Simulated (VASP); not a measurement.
# CoC2S2N2 (P1) in VASP: single point with revPBE

Aim: the single point of CoC2S2N2 with revPBE.

Program: VASP 6.6.1. These are calculated values, not measurements. Logs are shortened: lines on timing, memory, paths and dates and some standing lists are left out, and cuts for length are marked.

### Step 1. The cell of the first run

The typed cell holds 7 atoms: a = 3.669 Å, b = 5.557 Å, c = 6.084 Å, α = 74.60°, β = 89.84°, γ = 109.18°.

### Step 2. Single point, revPBE

The input, POSCAR:

```
CoC2S2N2
1.0
    0.0031710000      3.6691740000     -0.0042600000
    5.2469650000     -1.8300510000      0.0032040000
    1.7177160000      0.0082510000     -5.8366410000
Co N C S
1 2 2 2
Direct
    0.0166570000      0.9990810000      0.0211660000
    0.8581380000      0.7378350000      0.8123690000
    0.1212540000      0.2851680000      0.1797480000
    0.7631750000      0.5227770000      0.7754170000
    0.2739300000      0.4850530000      0.2229820000
    0.6248250000      0.2468660000      0.7364790000
    0.3476220000      0.7411290000      0.2600500000
```

The input, INCAR.step1:

```
SYSTEM = CoC2S2N2
  PREC = Accurate
  ENCUT = 520
  EDIFF = 1E-6
  ISMEAR = -1
  SIGMA = 0.0868
  LREAL = .False.
  LASPH = .True.
  NELM = 120
  ALGO = Normal
  ISIF = 2
  LWAVE = .False.
  LCHARG = .True.
  LMAXMIX = 4
  GGA = RE
  NBANDS = 28
  GGA_COMPAT = .False.
  NEDOS = 2001
  LORBIT = 11
```

The input, KPOINTS.step1:

```
Automatic mesh
0
Gamma
  5 4 3
  0 0.5 0
```

The input, INCAR.step2:

```
SYSTEM = CoC2S2N2
  PREC = Accurate
  ENCUT = 520
  EDIFF = 1E-6
  ISMEAR = -5
  SIGMA = 0.0868
  LREAL = .False.
  LASPH = .True.
  NELM = 120
  ALGO = Normal
  ISIF = 2
  LWAVE = .False.
  LCHARG = .False.
  LMAXMIX = 4
  GGA = RE
  LORBIT = 11
  NEDOS = 2001
  ICHARG = 11
  GGA_COMPAT = .False.
```

The input, KPOINTS.step2:

```
Automatic mesh
0
Gamma
  8 6 5
  0 0 0
```

Potentials or basis: VASP PAW PBE potentials, release 64 (Co, N, C, S).

On the command line:

```sh
> cat potpaw_PBE.64/Co/POTCAR potpaw_PBE.64/N/POTCAR potpaw_PBE.64/C/POTCAR potpaw_PBE.64/S/POTCAR > POTCAR
> cp INCAR.step1 INCAR
> cp KPOINTS.step1 KPOINTS
> mpirun -np 1 vasp_std > vasp.out
> cp INCAR.step2 INCAR
> cp KPOINTS.step2 KPOINTS
> mpirun -np 1 vasp_std > vasp.out
```

OUTCAR:

```text
SYSTEM = CoC2S2N2
   PREC = Accurate
   ENCUT = 520
   EDIFF = 1E-6
   ISMEAR = -5
   LREAL = .False.
   LASPH = .True.
   NELM = 120
   ISIF = 2
   GGA = RE
   LORBIT = 11
   ICHARG = 11

 ion  position               nearest neighbor table
   1  0.017  0.999  0.021-   3 2.01   2 2.12   7 2.39   6 2.56   7 2.60   6 2.65
   2  0.858  0.738  0.812-   4 1.21   1 2.12
   3  0.121  0.285  0.180-   5 1.17   1 2.01
   4  0.763  0.523  0.775-   2 1.21   6 1.53
   5  0.274  0.485  0.223-   3 1.17   7 1.44
   6  0.625  0.247  0.736-   4 1.53   1 2.56   1 2.65
   7  0.348  0.741  0.260-   5 1.44   1 2.39   1 2.60

  LATTYP: Found a triclinic cell.
 ALAT       =     7.6117408348
 B/A-ratio  =     0.4820418775
 C/A-ratio  =     1.3851856096
 COS(alpha) =     0.0001545387
 COS(beta)  =     0.5743427639
 COS(gamma) =     0.7242544863

  Lattice vectors:

 A1 = (   5.2533070000,   5.5082970000,  -0.0053160000)
 A2 = (   0.0031710000,   3.6691740000,  -0.0042600000)
 A3 = (   8.7793850000,   0.0008210000,   5.8387890000)

Analysis of symmetry for initial positions (statically):
=====================================================================
 Subroutine PRICEL returns:
 Original cell was already a primitive cell.

 Routine SETGRP: Setting up the symmetry group for a
 triclinic supercell.

 Subroutine GETGRP returns: Found  1 space group operations
 (whereof  1 operations were pure point group operations)
 out of a pool of  2 trial point group operations.

The static configuration has the point symmetry C_1 .

Analysis of symmetry for dynamics (positions and initial velocities):
=====================================================================
 Subroutine PRICEL returns:
 Original cell was already a primitive cell.

 Routine SETGRP: Setting up the symmetry group for a
 triclinic supercell.

 Subroutine GETGRP returns: Found  1 space group operations
 (whereof  1 operations were pure point group operations)
 out of a pool of  2 trial point group operations.

The dynamic configuration has the point symmetry C_1 .

 Subroutine INISYM returns: Found  1 space group operations
 (whereof  1 operations are pure point group operations),
 and found     1 'primitive' translations

----------------------------------------------------------------------------------------

                                     Primitive cell

  volume of cell :     112.4077

[... 114 lines left out ...]
   EFERMI =   0.00;   METHOD = LEGACY
   ISMEAR =    -5;   SIGMA  =   0.09  broadening in eV -4-tet -1-fermi 0-gaus
   EFERMI_NEDOS =   21; number of points for ismear=-14 and -15
   IALGO  =     38    algorithm
   IMIX   =      4    mixing-type and parameters
     AMIX     =   0.40;   BMIX     =  1.00
     AMIX_MAG =   1.60;   BMIX_MAG =  1.00
  volume/ion in A,a.u.               =      16.06       108.37
  Fermi-wavevector in a.u.,A,eV,Ry     =   1.150353  2.173852 18.004748  1.323312
  Thomas-Fermi vector in A             =   2.287017
   LORBIT       =     11    0 simple, 1 ext, 2 COOP (PROOUT), +10 PAW based schemes
   GGA     = RE    functional components
   LHFCALC =     F    Hartree Fock is set to
   AEXX    =    0.0000 exact exchange contribution
   IVDW    =     0    specifies the selected vdW correction
   LEPSILON=     F    determine dielectric tensor
   LRPA    =     F    only Hartree local field effects (RPA)
 non-spin polarized calculation
 Fermi weights with tetrahedron method with Bloechl corrections
  energy-cutoff  :      520.00
  volume of cell :      112.41
 maximum number of plane-waves:      3042

 number of electron      39.0000001 magnetization

 Free energy of the ion-electron system (eV)
  ---------------------------------------------------
  ext. energy  EPLUGINS =         0.00000000
  ---------------------------------------------------
  free energy    TOTEN  =       -44.46409219 eV

  energy without entropy =      -44.46409219  energy(sigma->0) =      -44.46409219

 E-fermi :   2.9535     XC(G=0):  -8.7512

 val. band max:        2.9617059020   @ k =  -0.1250   0.5000   0.4000
 cond. band min:       2.9478555372   @ k =  -0.3750   0.3333   0.4000
 fundamental gap:     -0.0138503648
 Fermi energy:         2.9535466368

 k-point     1 :       0.0000    0.0000    0.0000
  band No.  band energies     occupation
      1     -16.2315      2.00000
      2     -15.3527      2.00000
      3     -13.2887      2.00000
      4     -12.6184      2.00000
      5      -5.9842      2.00000
      6      -5.2044      2.00000
[... 613 lines left out ...]
     22       5.8102      0.00000
     23       6.4401      0.00000

 [... further k-points ...]

------------------------ aborting loop because EDIFF is reached ----------------------------------------

  FORCE on cell =-STRESS in cart. coord.  units (eV):
  Direction    XX          YY          ZZ          XY          YZ          ZX
  --------------------------------------------------------------------------------------
  -------------------------------------------------------------------------------------
  Total       19.7962232     -0.5047058     -0.8561618     -1.2815500     -0.0280342     -2.1485460
  in kB      282.1610156     -7.1937103    -12.2031102    -18.2662841     -0.3995795    -30.6238175
  external PRESSURE =      87.5880650 kB  Pullay stress =       0.0000000 kB

 VOLUME and BASIS-vectors are now :
 -----------------------------------------------------------------------------
  energy-cutoff  :      520.00
  volume of cell :      112.41
      direct lattice vectors                 reciprocal lattice vectors
     0.003171000  3.669174000 -0.004260000     0.095023098  0.272491698  0.028350386
     5.246965000 -1.830051000  0.003204000     0.190517407 -0.000099553  0.056068889
     1.717716000  0.008251000 -5.836641000     0.000035229 -0.000198939 -0.171321335

 POSITION                                       TOTAL-FORCE (eV/Angst)
 -----------------------------------------------------------------------------------
      5.27855     -1.76708     -0.12041        -0.064278     -0.502980      0.762225
      5.26953      1.80508     -4.74280        -0.961268      0.327259     -0.361511
      1.80541     -0.07549     -1.04873        -4.581538      0.535116      0.940189
      4.07736      1.84991     -4.52741         6.755130     -0.190900     -1.453981
      2.92894      0.11926     -1.30108        -8.586939      0.425073      1.771312
      2.56234      1.84689     -4.30043        -4.727119      0.058069      0.045215
      4.33647     -0.07867     -1.51692        12.166012     -0.651637     -1.703449
 -----------------------------------------------------------------------------------
    total drift:                                0.002616     -0.011019     -0.000530

  FREE ENERGIE OF THE ION-ELECTRON SYSTEM (eV)
  ---------------------------------------------------
  free  energy   TOTEN  =       -44.4640921861 eV

  energy  without entropy=      -44.4640921861  energy(sigma->0) =      -44.46409219

 total charge

# of ion       s       p       d       tot
------------------------------------------
    1        0.296   0.336   7.278   7.910
    2        1.281   2.521   0.000   3.802
    3        1.291   2.591   0.000   3.882
    4        0.930   1.764   0.000   2.694
    5        0.976   1.918   0.000   2.895
    6        1.358   2.445   0.000   3.803
    7        1.353   2.566   0.000   3.920
--------------------------------------------------
tot          7.485  14.143   7.278  28.906
```

OUTCAR.step1:

```text
SYSTEM = CoC2S2N2
   PREC = Accurate
   ENCUT = 520
   EDIFF = 1E-6
   ISMEAR = -1
   LREAL = .False.
   LASPH = .True.
   NELM = 120
   ISIF = 2
   GGA = RE
   LORBIT = 11
[... 993 lines left out ...]
  free  energy   TOTEN  =       -44.5568344688 eV

  energy  without entropy=      -44.4153591428  energy(sigma->0) =      -44.48609681

 total charge

# of ion       s       p       d       tot
------------------------------------------
    1        0.297   0.336   7.271   7.904
    2        1.281   2.522   0.000   3.803
    3        1.291   2.591   0.000   3.882
    4        0.930   1.764   0.000   2.694
    5        0.976   1.919   0.000   2.895
    6        1.357   2.449   0.000   3.807
    7        1.354   2.567   0.000   3.921
--------------------------------------------------
tot          7.486  14.149   7.271  28.906
```

Wall time 4.3 min (1 thread of Intel Xeon 8481C, shared host); peak memory 0.45 GiB.

What came out:

```yaml
Valence_electrons_inside_the_program's_atomic_spheres: Co 7.91; N 3.80, 3.88; C 2.69, 2.90; S 3.80, 3.92
```

Caveat: the k points lie up to 0.36 Å⁻¹ apart; the PAW data sets were made with another functional, which shifts forces and pressure a little; an odd number of electrons without spin polarisation forces a metal; a magnetic or distorted state may lie lower; the run has no spin polarisation.
